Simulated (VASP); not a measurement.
# Al5GaAs6 (P31m) in VASP: notebook

The runs below take Al5GaAs6 through single point, with PBE.

Everything below comes from runs of VASP 6.6.1. Logs are shortened: lines on timing, memory, paths and dates and some standing lists are left out, and cuts for length are marked.

**1. The cell of the first run**

Symmetry: P31m, No. 157, trigonal system. Conventional cell: a = 7.003 Å, b = 7.003 Å, c = 6.648 Å, α = 90.00°, β = 90.00°, γ = 120.00°. Al (site symmetry m) has 4 As at 2.48 to 2.49 Å within 3.3 Å. Al (site symmetry 3) has 4 As at 2.48 to 2.49 Å within 3.3 Å. Within 3.3 Å of Ga (site symmetry 3m) lie 4 As at 2.49 to 2.50 Å. As (site symmetry m) has 3 Al at 2.48 to 2.49 Å and 1 Ga at 2.49 Å within 3.3 Å. As (site symmetry 3) has 4 Al at 2.48 to 2.49 Å within 3.3 Å. Within 3.3 Å of As (site symmetry 3m) lie 3 Al at 2.48 Å and 1 Ga at 2.50 Å.

**2. Single point, PBE**

INCAR

```
SYSTEM = Al5GaAs6
  PREC = Accurate
  ENCUT = 520
  EDIFF = 1E-6
  ISMEAR = 0
  SIGMA = 0.1
  LREAL = .False.
  LASPH = .True.
  NELM = 100
  ALGO = Normal
  ISIF = 2
  LWAVE = .False.
  LCHARG = .False.
  GGA = PE
  NBANDS = 41
```

KPOINTS

```
regular mesh
0
Gamma
  2 3 3
  0 0 0
```

POSCAR

```
Al5GaAs6
1.0
    0.0000000000      0.0000000000      6.6481502000
    7.0028213824      0.0000000000      0.0000000000
   -3.5014106912      6.0646212153      0.0000000000
Al Ga As
5 1 6
Direct
    0.9994090000      0.3336300000      0.3336300000
    0.9994090000      0.0000000000      0.6663700000
    0.9994090000      0.6663700000      0.0000000000
    0.4999460000      0.6666666667      0.3333333333
    0.4999460000      0.3333333333      0.6666666667
    0.5005660000      0.0000000000      0.0000000000
    0.3737780000      0.3341380000      0.3341380000
    0.3737780000      1.0000000000      0.6658620000
    0.3737780000      0.6658620000      0.0000000000
    0.8739990000      0.6666666667      0.3333333333
    0.8739990000      0.3333333333      0.6666666667
    0.8759830000      0.0000000000      0.0000000000
```

Potentials or basis: VASP PAW PBE potentials, release 64 (Al, Ga_d, As).

Run with:

```sh
> cat potpaw_PBE.64/Al/POTCAR potpaw_PBE.64/Ga_d/POTCAR potpaw_PBE.64/As/POTCAR > POTCAR
> mpirun -np 1 vasp_std > vasp.out
```

OUTCAR:

```text
SYSTEM = Al5GaAs6
   PREC = Accurate
   ENCUT = 520
   EDIFF = 1E-6
   ISMEAR = 0
   LREAL = .False.
   LASPH = .True.
   NELM = 100
   ISIF = 2
   GGA = PE

 ion  position               nearest neighbor table
   1  0.999  0.334  0.334-  12 2.48  11 2.48  10 2.48   7 2.49
   2  0.999  0.000  0.666-  12 2.48  11 2.48  10 2.48   8 2.49
   3  0.999  0.666  0.000-  12 2.48  10 2.48  11 2.48   9 2.49
   4  0.500  0.667  0.333-   9 2.48   8 2.48   7 2.48  10 2.49
   5  0.500  0.333  0.667-   8 2.48   9 2.48   7 2.48  11 2.49
   6  0.501  0.000  0.000-   7 2.49   8 2.49   9 2.49  12 2.50
   7  0.374  0.334  0.334-   5 2.48   4 2.48   6 2.49   1 2.49
   8  0.374  0.000  0.666-   5 2.48   4 2.48   6 2.49   2 2.49
   9  0.374  0.666  0.000-   4 2.48   5 2.48   6 2.49   3 2.49
  10  0.874  0.667  0.333-   3 2.48   2 2.48   1 2.48   4 2.49
  11  0.874  0.333  0.667-   2 2.48   3 2.48   1 2.48   5 2.49
  12  0.876  0.000  0.000-   1 2.48   2 2.48   3 2.48   6 2.50

  LATTYP: Found a hexagonal cell.
 ALAT       =     7.0028213824
 C/A-ratio  =     0.9493531017

  Lattice vectors:

 A1 = (   7.0028213824,   0.0000000000,   0.0000000000)
 A2 = (  -3.5014106912,   6.0646212153,   0.0000000000)
 A3 = (   0.0000000000,   0.0000000000,   6.6481502000)

Analysis of symmetry for initial positions (statically):
=====================================================================
 Subroutine PRICEL returns:
 Original cell was already a primitive cell.

 Routine SETGRP: Setting up the symmetry group for a
 hexagonal supercell.

 Subroutine GETGRP returns: Found  6 space group operations
 (whereof  6 operations were pure point group operations)
 out of a pool of 24 trial point group operations.

The static configuration has the point symmetry C_3v.

Analysis of symmetry for dynamics (positions and initial velocities):
=====================================================================
 Subroutine PRICEL returns:
 Original cell was already a primitive cell.

 Routine SETGRP: Setting up the symmetry group for a
 hexagonal supercell.

 Subroutine GETGRP returns: Found  6 space group operations
 (whereof  6 operations were pure point group operations)
 out of a pool of 24 trial point group operations.

The dynamic configuration has the point symmetry C_3v.

 Subroutine INISYM returns: Found  6 space group operations
 (whereof  6 operations are pure point group operations),
 and found     1 'primitive' translations

----------------------------------------------------------------------------------------

                                     Primitive cell

  volume of cell :     282.3433

  direct lattice vectors                    reciprocal lattice vectors
     0.000000000  0.000000000  6.648150200     0.000000000  0.000000000  0.150417781
     7.002821382  0.000000000  0.000000000     0.142799587  0.082445380  0.000000000
    -3.501410691  6.064621215  0.000000000     0.000000000  0.164890760  0.000000000

  length of vectors
     6.648150200  7.002821382  7.002821382     0.150417781  0.164890760  0.164890760

  position of ions in fractional coordinates (direct lattice)
     0.999409000  0.333630000  0.333630000
     0.999409000  0.000000000  0.666370000
     0.999409000  0.666370000  0.000000000
     0.499946000  0.666666667  0.333333333
     0.499946000  0.333333333  0.666666667
     0.500566000  0.000000000  0.000000000
     0.373778000  0.334138000  0.334138000
     0.373778000  0.000000000  0.665862000
     0.373778000  0.665862000  0.000000000
     0.873999000  0.666666667  0.333333333
     0.873999000  0.333333333  0.666666667
     0.875983000  0.000000000  0.000000000

  ion indices of the primitive-cell ions
   primitive index   ion index
                 1           1
                 2           2
                 3           3
                 4           4
                 5           5
                 6           6
                 7           7
                 8           8
                 9           9
                10          10
                11          11
                12          12

----------------------------------------------------------------------------------------

 KPOINTS: regular mesh

Automatic generation of k-mesh.
 Grid dimensions read from file:
 generate k-points for:    2    3    3

 Generating k-lattice:

  Cartesian coordinates                     Fractional coordinates (reciprocal lattice)
     0.000000000  0.000000000  0.075208890     0.500000000  0.000000000  0.000000000
     0.047599862  0.027481793  0.000000000     0.000000000  0.333333333  0.000000000
     0.000000000  0.054963587  0.000000000     0.000000000  0.000000000  0.333333333

  Length of vectors
     0.075208890  0.054963587  0.054963587

  Shift w.r.t. Gamma in fractional coordinates (k-lattice)
     0.000000000  0.000000000  0.000000000

 Subroutine IBZKPT returns following result:
 ===========================================

 Found      6 irreducible k-points:

 Following reciprocal coordinates:
            Coordinates               Weight
  0.000000  0.000000  0.000000      1.000000
  0.500000  0.000000  0.000000      1.000000
  0.000000  0.333333  0.000000      6.000000
  0.500000  0.333333  0.000000      6.000000
  0.000000  0.333333  0.333333      2.000000
  0.500000  0.333333  0.333333      2.000000
   k-points           NKPTS =      6   k-points in BZ     NKDIM =      6   number of bands    NBANDS=     41
   number of dos      NEDOS =    301   number of ions     NIONS =     12
   total plane-waves  NPLWV = 145800
   dimension x,y,z NGX =    50 NGY =   54 NGZ =   54
   dimension x,y,z NGXF=   100 NGYF=  108 NGZF=  108
   ions per type =               5   1   6
   NGX,Y,Z   is equivalent  to a cutoff of  12.50, 12.82, 12.82 a.u.
   NGXF,Y,Z  is equivalent  to a cutoff of  25.01, 25.64, 25.64 a.u.
 SYSTEM =  Al5GaAs6
   PREC   = accura    normal or accurate (medium, high low for compatibility)
   ISTART =      0    job   : 0-new  1-cont  2-samecut
   ICHARG =      2    charge: 1-file 2-atom 10-const
   ISPIN  =      1    spin polarized calculation?
   LNONCOLLINEAR =      F non collinear calculations
   LSORBIT =      F    spin-orbit coupling
   LASPH  =      T    aspherical Exc in radial PAW
   ENCUT  =  520.0 eV  38.22 Ry    6.18 a.u.  12.36 13.02 13.02*2*pi/ulx,y,z
   NELM   =    100;   NELMIN=  2; NELMDL= -5     # of ELM steps
   EDIFF  = 0.1E-05   stopping-criterion for ELM
   LREAL  =      F    real-space projection
   EDIFFG = 0.1E-04   stopping-criterion for IOM
   NSW    =      0    number of steps for IOM
   IBRION =     -1    ionic relax: 0-MD 1-quasi-New 2-CG
   NFREE  =      0    steps in history (QN), initial steepest desc. (CG)
   ISIF   =      2    stress and relaxation
   ISYM   =      2    0-nonsym 1-usesym 2-fastsym
   POTIM  = 0.5000    time-step for ionic-motion
   TEBEG  =    0.0;   TEEND  =   0.0 temperature during run
   PSTRESS=    0.0 pullay stress
   NELECT =      58.0000    total number of electrons
   NUPDOWN=      -1.0000    fix difference up-down
   EMIN   =  10.00;   EMAX   =-10.00  energy-range for DOS
   EFERMI =   0.00;   METHOD = LEGACY
   ISMEAR =     0;   SIGMA  =   0.10  broadening in eV -4-tet -1-fermi 0-gaus
   EFERMI_NEDOS =   21; number of points for ismear=-14 and -15
   IALGO  =     38    algorithm
   IMIX   =      4    mixing-type and parameters
     AMIX     =   0.40;   BMIX     =  1.00
     AMIX_MAG =   1.60;   BMIX_MAG =  1.00
  volume/ion in A,a.u.               =      23.53       158.78
  Fermi-wavevector in a.u.,A,eV,Ry     =   0.965958  1.825396 12.695258  0.933075
  Thomas-Fermi vector in A             =   2.095719
   LORBIT       =      0    0 simple, 1 ext, 2 COOP (PROOUT), +10 PAW based schemes
   GGA     = PE    functional components
   LHFCALC =     F    Hartree Fock is set to
   AEXX    =    0.0000 exact exchange contribution
   IVDW    =     0    specifies the selected vdW correction
   LEPSILON=     F    determine dielectric tensor
   LRPA    =     F    only Hartree local field effects (RPA)
 non-spin polarized calculation
 Gauss-broadening in eV      SIGMA  =   0.10
  energy-cutoff  :      520.00
  volume of cell :      282.34
 maximum number of plane-waves:      7623
 NGX is ok and might be reduce to    50

 number of electron      58.0000009 magnetization

 Free energy of the ion-electron system (eV)
  ---------------------------------------------------
  ext. energy  EPLUGINS =         0.00000000
  ---------------------------------------------------
  free energy    TOTEN  =       -55.12075632 eV

  energy without entropy =      -55.12075632  energy(sigma->0) =      -55.12075632

 E-fermi :   4.1522     XC(G=0):  -8.9771

 val. band max:        3.6686298671   @ k =   0.0000   0.0000   0.0000
 cond. band min:       5.0169201626   @ k =   0.0000   0.0000   0.0000
 fundamental gap:      1.3482902955
 Fermi energy:         4.1522155785

 k-point     1 :       0.0000    0.0000    0.0000
  band No.  band energies     occupation
      1     -10.8637      2.00000
      2     -10.8634      2.00000
      3     -10.8634      2.00000
      4     -10.7944      2.00000
      5     -10.7944      2.00000
      6      -8.2294      2.00000
[... 33 lines left out ...]
     40       9.2555      0.00000
     41       9.2724      0.00000

 k-point     2 :       0.5000    0.0000    0.0000
  band No.  band energies     occupation
      1     -10.8635      2.00000
      2     -10.8635      2.00000
      3     -10.8627      2.00000
      4     -10.7945      2.00000
      5     -10.7945      2.00000
      6      -7.7095      2.00000
[... 165 lines left out ...]
     40       8.3398      0.00000
     41       8.3405      0.00000

 k-point     6 :       0.5000    0.3333    0.3333
  band No.  band energies     occupation
      1     -10.8641      2.00000
      2     -10.8641      2.00000
      3     -10.8617      2.00000
      4     -10.7945      2.00000
      5     -10.7945      2.00000
      6      -7.0568      2.00000
[... 33 lines left out ...]
     40       7.5710      0.00000
     41       7.5710      0.00000

------------------------ aborting loop because EDIFF is reached ----------------------------------------

  FORCE on cell =-STRESS in cart. coord.  units (eV):
  Direction    XX          YY          ZZ          XY          YZ          ZX
  --------------------------------------------------------------------------------------
  -------------------------------------------------------------------------------------
  Total        0.1838475      0.1838475      0.1793340      0.0000000      0.0000000      0.0000000
  in kB        1.0432555      1.0432555      1.0176433      0.0000000      0.0000000      0.0000000
  external PRESSURE =       1.0347181 kB  Pullay stress =       0.0000000 kB

 VOLUME and BASIS-vectors are now :
 -----------------------------------------------------------------------------
  energy-cutoff  :      520.00
  volume of cell :      282.34
      direct lattice vectors                 reciprocal lattice vectors
     0.000000000  0.000000000  6.648150200     0.000000000  0.000000000  0.150417781
     7.002821382  0.000000000  0.000000000     0.142799587  0.082445380  0.000000000
    -3.501410691  6.064621215  0.000000000     0.000000000  0.164890760  0.000000000

 POSITION                                       TOTAL-FORCE (eV/Angst)
 -----------------------------------------------------------------------------------
      1.16818      2.02334      6.64422        -0.002298     -0.003981     -0.003033
     -2.33324      4.04128      6.64422        -0.002298      0.003981     -0.003033
      4.66647      0.00000      6.64422         0.004597      0.000000     -0.003033
      3.50141      2.02154      3.32372         0.000000      0.000000      0.007901
     -0.00000      4.04308      3.32372         0.000000      0.000000      0.007901
      0.00000      0.00000      3.32784         0.000000      0.000000     -0.000504
      1.16995      2.02642      2.48493        -0.003614     -0.006260     -0.000018
     -2.33146      4.03820      2.48493        -0.003614      0.006260     -0.000018
      4.66291      0.00000      2.48493         0.007229      0.000000     -0.000018
      3.50141      2.02154      5.81048         0.000000      0.000000     -0.006208
     -0.00000      4.04308      5.81048         0.000000     -0.000000     -0.006208
      0.00000      0.00000      5.82367         0.000000      0.000000      0.006270
 -----------------------------------------------------------------------------------
    total drift:                               -0.000001      0.000004     -0.000935

  FREE ENERGIE OF THE ION-ELECTRON SYSTEM (eV)
  ---------------------------------------------------
  free  energy   TOTEN  =       -55.1207563194 eV

  energy  without entropy=      -55.1207563194  energy(sigma->0) =      -55.12075632
```

Run time: 93 s. Hardware: 1 thread of Oxide Virtual Turin-like, shared host; peak memory 0.36 GiB.

What came out:

| Quantity | Value |
| --- | --- |
| Free energy | -55.1208 eV |
| Pressure | 0.1 GPa |
| Largest force | 0.008 eV/Å |
| Band gap on the k mesh | 1.35 eV |

Forces in eV/Å, atoms in the order of the input:
```
Al  -0.002 -0.004 -0.003
Al  -0.002  0.004 -0.003
Al   0.005  0.000 -0.003
Al   0.000  0.000  0.008
Al   0.000  0.000  0.008
Ga   0.000  0.000 -0.001
As  -0.004 -0.006  0.000
As  -0.004  0.006  0.000
As   0.007  0.000  0.000
As   0.000  0.000 -0.006
As   0.000  0.000 -0.006
As   0.000  0.000  0.006
```

Levels at points of the mesh, in eV from the valence-band top:
```csv
k point,band 26,band 27,band 28,band 29,band 30,band 31,band 32,band 33
"(0.00, 0.00, 0.00)",-0.99,-0.13,0.00,0.00,1.35,1.68,2.26,2.26
"(0.50, 0.00, 0.00)",-0.59,-0.59,-0.50,-0.50,1.86,2.36,2.57,2.58
```

Caveat: the k points lie up to 0.47 Å⁻¹ apart. A k mesh can miss the band edges.

**3. Single point, PBE**

INCAR

```
PREC = Accurate
ENCUT = 520
EDIFF = 1E-7
ISMEAR = 0
SIGMA = 0.1
LREAL = F
LASPH = T
NELM = 60
ALGO = Normal
ISIF = 2
LWAVE = F
LCHARG = F
GGA = PE
NBANDS = 41
```

KPOINTS

```
regular mesh
0
Gamma
  3 3 4
```

POSCAR

```
Al5GaAs6
1.0
    7.0028214000      0.0000000000      0.0000000000
   -3.5014107000      6.0646212000      0.0000000000
    0.0000000000      0.0000000000      6.6481502000
Al Ga As
5 1 6
Direct
    0.3336300000      0.3336300000      0.9994090000
    0.0000000000      0.6663700000      0.9994090000
    0.6663700000      0.0000000000      0.9994090000
    0.6666667000      0.3333333000      0.4999460000
    0.3333333000      0.6666667000      0.4999460000
    0.0000000000      0.0000000000      0.5005660000
    0.3341380000      0.3341380000      0.3737780000
    0.0000000000      0.6658620000      0.3737780000
    0.6658620000      0.0000000000      0.3737780000
    0.6666667000      0.3333333000      0.8739990000
    0.3333333000      0.6666667000      0.8739990000
    0.0000000000      0.0000000000      0.8759830000
```

Potentials or basis: VASP PAW PBE potentials, release 64 (Al, Ga_d, As).

Run with:

```sh
> cat potpaw_PBE.64/Al/POTCAR potpaw_PBE.64/Ga_d/POTCAR potpaw_PBE.64/As/POTCAR > POTCAR
> mpirun -np 1 vasp_std > vasp.out
```

OUTCAR:

```text
PREC = Accurate
   ENCUT = 520
   EDIFF = 1E-7
   ISMEAR = 0
   LREAL = F
   LASPH = T
   NELM = 60
   ISIF = 2
   GGA = PE

 ion  position               nearest neighbor table
   1  0.334  0.334  0.999-  12 2.48  11 2.48  10 2.48   7 2.49
   2  0.000  0.666  0.999-  12 2.48  11 2.48  10 2.48   8 2.49
   3  0.666  0.000  0.999-  12 2.48  10 2.48  11 2.48   9 2.49
   4  0.667  0.333  0.500-   9 2.48   8 2.48   7 2.48  10 2.49
   5  0.333  0.667  0.500-   8 2.48   9 2.48   7 2.48  11 2.49
   6  0.000  0.000  0.501-   7 2.49   8 2.49   9 2.49  12 2.50
   7  0.334  0.334  0.374-   5 2.48   4 2.48   6 2.49   1 2.49
   8  0.000  0.666  0.374-   5 2.48   4 2.48   6 2.49   2 2.49
   9  0.666  0.000  0.374-   4 2.48   5 2.48   6 2.49   3 2.49
  10  0.667  0.333  0.874-   3 2.48   2 2.48   1 2.48   4 2.49
  11  0.333  0.667  0.874-   2 2.48   3 2.48   1 2.48   5 2.49
  12  0.000  0.000  0.876-   1 2.48   2 2.48   3 2.48   6 2.50

  LATTYP: Found a hexagonal cell.
 ALAT       =     7.0028214000
 C/A-ratio  =     0.9493530993

[... 198 lines left out ...]
      4     -10.7965      2.00000
      5     -10.7965      2.00000
      6      -8.2274      2.00000
[... 429 lines left out ...]
     40       7.5722      0.00000
     41       7.5722      0.00000

------------------------ aborting loop because EDIFF is reached ----------------------------------------

  FORCE on cell =-STRESS in cart. coord.  units (eV):
  Direction    XX          YY          ZZ          XY          YZ          ZX
  --------------------------------------------------------------------------------------
  -------------------------------------------------------------------------------------
  Total        0.2527616      0.2527616      0.2033617      0.0000000      0.0000000     -0.0000000
  in kB        1.4343138      1.4343138      1.1539905      0.0000000      0.0000000     -0.0000000
  external PRESSURE =       1.3408727 kB  Pullay stress =       0.0000000 kB

 VOLUME and BASIS-vectors are now :
 -----------------------------------------------------------------------------
  energy-cutoff  :      520.00
  volume of cell :      282.34
      direct lattice vectors                 reciprocal lattice vectors
     7.002821400  0.000000000  0.000000000     0.142799586  0.082445380  0.000000000
    -3.501410700  6.064621200  0.000000000     0.000000000  0.164890760  0.000000000
     0.000000000  0.000000000  6.648150200     0.000000000  0.000000000  0.150417781

 POSITION                                       TOTAL-FORCE (eV/Angst)
 -----------------------------------------------------------------------------------
      1.16818      2.02334      6.64422        -0.000218     -0.000377      0.003234
     -2.33324      4.04128      6.64422        -0.000218      0.000377      0.003234
      4.66647      0.00000      6.64422         0.000436     -0.000000      0.003234
      3.50141      2.02154      3.32372        -0.000000     -0.000000      0.000774
     -0.00000      4.04308      3.32372        -0.000000      0.000000      0.000774
      0.00000      0.00000      3.32784        -0.000000     -0.000000      0.001606
      1.16995      2.02642      2.48493         0.001138      0.001971     -0.004586
     -2.33146      4.03820      2.48493         0.001138     -0.001971     -0.004586
      4.66291      0.00000      2.48493        -0.002276      0.000000     -0.004586
      3.50141      2.02154      5.81048        -0.000000     -0.000000     -0.001197
     -0.00000      4.04308      5.81048        -0.000000     -0.000000     -0.001197
      0.00000      0.00000      5.82367        -0.000000     -0.000000      0.003296
 -----------------------------------------------------------------------------------
    total drift:                               -0.000000      0.000001     -0.000914

  FREE ENERGIE OF THE ION-ELECTRON SYSTEM (eV)
  ---------------------------------------------------
  free  energy   TOTEN  =       -55.0970713519 eV

  energy  without entropy=      -55.0970713519  energy(sigma->0) =      -55.09707135
```

Wall time 3.3 min (1 thread of Oxide Virtual Turin-like, shared host); peak memory 0.39 GiB.

What came out:

```yaml
Free_energy: -55.0971 eV
Pressure: 0.1 GPa
Largest_force: 0.005 eV/Å
Band_gap_on_the_k_mesh: 1.35 eV
```

Forces in eV/Å, atoms in the order of the input:
```
Al   0.000  0.000  0.003
Al   0.000  0.000  0.003
Al   0.000  0.000  0.003
Al   0.000  0.000  0.001
Al   0.000  0.000  0.001
Ga   0.000  0.000  0.002
As   0.001  0.002 -0.005
As   0.001 -0.002 -0.005
As  -0.002  0.000 -0.005
As   0.000  0.000 -0.001
As   0.000  0.000 -0.001
As   0.000  0.000  0.003
```

Levels at points of the mesh, in eV from the valence-band top:
```
           k point  band 27  band 28  band 29  band 30  band 31  band 32
(0.00, 0.00, 0.00)    -0.13     0.00     0.00     1.35     1.68     2.26
(0.00, 0.00, 0.50)    -0.60    -0.50    -0.50     1.86     2.36     2.56
```
